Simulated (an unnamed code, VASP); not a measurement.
# TiCo2: VASP beside the unnamed code

```xyz
6
Lattice="0.0000 3.2256 3.2256 3.2256 0.0000 3.2256 3.2256 3.2256 0.0000" Properties=species:S:1:pos:R:3 pbc="T T T"
Ti    3.2256    3.2256    3.2256
Ti    4.8384    4.8384    4.8384
Co    0.8064    0.8064    0.8064
Co    0.8064    2.4192    2.4192
Co    2.4192    2.4192    0.8064
Co    2.4192    0.8064    2.4192
```

Alike in both runs: task single point; functional LDA; k mesh 10 × 10 × 10; occupations fermi-dirac, width 0.15 eV; no spin polarisation.

|  | VASP | unnamed code |
| --- | --- | --- |
| version | VASP 6.6.1 | unnamed code |
| potentials or method | VASP PAW LDA potentials, release 64 (Ti_sv, Co) | scalar-relativistic, plane waves, PAW |
| plane-wave cutoff (eV) | 550 | 420 |
| valence electrons in the cell | 60 | 92 |

```tsv
	VASP	unnamed code	unnamed code less VASP
gap on the k mesh at the Fermi level (eV)	none	none	-
pressure (GPa)	4.6	5.2	+0.59
```

LDA's correlation is that of Perdew and Zunger in VASP and of Perdew and Wang (1992) in the unnamed code. A gap of «none» marks a metal or a gap that the smearing closes. VASP's potentials hold 60 valence electrons a cell and the unnamed code's 92, so a difference there can come from the potentials and not from the codes.

How long it took:

|  | VASP | unnamed code |
| --- | --- | --- |
| wall time | not given | 11 s |
| run on | 4 cores (one MPI rank each) | 2 threads |
| processor | Intel Xeon 6975P-C (Granite Rapids) | Intel Xeon at 2.5 GHz (Skylake/Cascade Lake) |
| launch command | `mpirun -np 4 vasp_std > vasp.out` | `dft run input.yaml --threads 2 --pin off --max-ram 6144MiB --backend cpu --events-out ev --progress --plain --runs-dir out` |

Each time is that of a single run on a shared host, so it is rough. A run may also have computed things that aren't shown. The unnamed code was a development build.
